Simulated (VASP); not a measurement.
Set up this calculation in VASP 6.6.1, as the native input.

- Task: single point
- Functional: PBE
- Potentials or basis: VASP PAW PBE potentials, release 64 (Ag)
- Cutoff: 520 eV
- k mesh: 20 × 20 × 20
- Occupations: gaussian, width 0.15 eV
- Spin: no spin polarisation
- Dipole correction: no
- Further INCAR settings: ALGO = Normal; EDIFF = 1e-06; NBANDS = 12

The structure of Ag lies in POSCAR:

```
Ag
1.0
    0.0000000000      2.0124535000      1.9818070000
    2.0124535000      0.0000000000      1.9818070000
    2.0124535000      2.0124535000      0.0000000000
Ag
1
Direct
    0.0000000000      0.0000000000      0.0000000000
```

This cell differs from its parent crystal: strain -0.015 along x and y, -0.030 along z.

These files were run (other wordings do the same):

INCAR

```
PREC = Accurate ; ENCUT = 520
EDIFF = 1E-6 ; ISMEAR = 0
SIGMA = 0.15 ; LREAL = False
LASPH = True ; NELM = 100
ALGO = Normal ; ISIF = 2
LWAVE = False ; LCHARG = False
GGA = PE ; NBANDS = 12
```

KPOINTS

```
regular mesh
0
Gamma
  20 20 20
```

Potentials or basis: VASP PAW PBE potentials, release 64 (Ag).

Run with:

```console
$ cat potpaw_PBE.64/Ag/POTCAR > POTCAR
$ mpirun -np 1 vasp_std > vasp.out
```

Results of the run:

| Item | Value |
| --- | --- |
| Pressure | 12.9 GPa |
| Band gap on the k mesh | zero (an odd number of electrons rules out a gap without spin polarisation) |

Caveat: the cell differs from its parent crystal (strain -0.015 along x and y, -0.030 along z); the cell stands under pressure.

Run time: 60 s on 1 thread of Intel(R) Xeon(R) Platinum 8488C (Sapphire Rapids), on a shared host, peak memory 0.24 GiB.
